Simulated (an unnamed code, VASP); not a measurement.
One calculation of WC, two programs

```xyz
2
Lattice="0.0000 2.1597 2.1597 2.1597 0.0000 2.1597 2.1597 2.1597 0.0000" Properties=species:S:1:pos:R:3 pbc="T T T"
W     0.0000    0.0000    0.0000
C     2.1597    2.1597    2.1597
```

Alike in both runs: functional PBEsol; dispersion D3(BJ); k mesh 11 × 11 × 11; no spin polarisation.

The unnamed code relaxed the structure, and its values are those at the end. VASP's run is a single point on that final structure, the one shown.

```csv
,VASP,unnamed code
version,VASP 6.6.1,unnamed code
potentials or method,"VASP PAW PBE potentials, release 64 (W_sv, C_h), cutoff 1300 eV","plane waves, PAW"
occupations,"gaussian, width 0.1 eV",gaussian
valence electrons in the cell,18,18
```

The unnamed code gave:

```
pressure (GPa) : 0.0
```

Task: Estimate VASP's values.

Result: Pressure (GPa): 1.1.

VASP's potentials were made for PBE, not for PBEsol.

Neither program's run includes spin-orbit coupling.
